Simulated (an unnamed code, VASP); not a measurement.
# BaS in VASP and in the unnamed code

INCAR

```
SYSTEM = BaS
PREC     = Accurate       ! precision mode
ENCUT    = 520            ! plane-wave cutoff, eV
EDIFF    = 1E-6           ! SCF threshold, eV
ISMEAR   = -1             ! smearing method
SIGMA    = 0.02           ! smearing width, eV
LREAL    = .FALSE.        ! projectors in reciprocal space
LASPH    = .TRUE.         ! aspherical terms in the spheres
NELM     = 60             ! most SCF steps
ALGO     = Normal         ! electronic algorithm
ISIF     = 2              ! what is computed and relaxed
LWAVE    = .FALSE.        ! write WAVECAR
LCHARG   = .FALSE.        ! write CHGCAR
GGA      = PE             ! functional
NBANDS   = 15             ! bands
```

KPOINTS

```
regular mesh
0
G
  8 8 8
  0 0 0
```

File POSCAR:

```
BaS
1.0
    0.0000000000      3.3193910357      3.2117958739
    3.3193910357      0.0000000000      3.2117958739
    3.3193910357      3.3193910357      0.0000000000
Ba S
1 1
Direct
    0.0000000000      0.0000000000      0.0000000000
    0.5000000000      0.5000000000      0.5000000000
```

Input for the unnamed code:

```yaml
crystal:
  lattice:
    - [0.0, 3.3193910357, 3.2117958739]
    - [3.3193910357, 0.0, 3.2117958739]
    - [3.3193910357, 3.3193910357, 0.0]
  atoms:
    - { symbol: Ba, position: [0.0, 0.0, 0.0] }
    - { symbol: S, position: [0.5, 0.5, 0.5] }
kpoints:
  mp_grid: { grid: [8, 8, 8] }
  band_path:
    path:
      - [0.0, 0.0, 0.0]
      - [0.5, 0.0, 0.5]
      - [0.625, 0.25, 0.625]
      - [0.375, 0.375, 0.75]
      - [0.5, 0.5, 0.5]
      - [0.5, 0.25, 0.75]
      - [0.5, 0.5, 0.0]
    npoints: 1
hamiltonian:
  xc: pbe
scf:
  occupations: { method: fermi_dirac, width: 0.02 }
  n_extra_bands: 4
output:
  forces: true
  stress: true
  eigenvalues: true
```

Change from the starting cell: biaxial_xy strain +3.4%.

Alike in both runs: task single point; functional PBE; k mesh 8 × 8 × 8; occupations fermi-dirac, width 0.02 eV; no spin polarisation.

|  | VASP | unnamed code |
| --- | --- | --- |
| version | VASP 6.6.1 | unnamed code |
| potentials or method | VASP PAW PBE potentials, release 64 (Ba_sv, S) | plane waves, PAW |
| plane-wave cutoff (eV) | 520 | 420 |
| valence electrons in the cell | 16 | 16 |

The unnamed code gave:

| Property | Result |
| --- | --- |
| gap on the k mesh at the Fermi level (eV) | 2.24 |
| pressure (GPa) | -2.2 |
| traceless stress, the component that is largest in VASP (GPa) | 1.17 |

Task: What did VASP give for the same quantities?

Result: gap on the k mesh at the Fermi level (eV): 2.16; pressure (GPa): -1.8; traceless stress, the component that is largest in VASP (GPa): 1.31.

Spin-orbit coupling is off throughout.

Cost of the runs:

- unnamed code: 1.4 s of wall time on 4 threads (processor not recorded), started by `dft run input.yaml --threads 4 --pin off --max-ram 3686MiB --backend cpu --events-out ev --progress --plain --runs-dir out`.

Each time is that of a single run on a shared host, so it is rough. A run may also have computed things that aren't shown. The unnamed code was a development build.
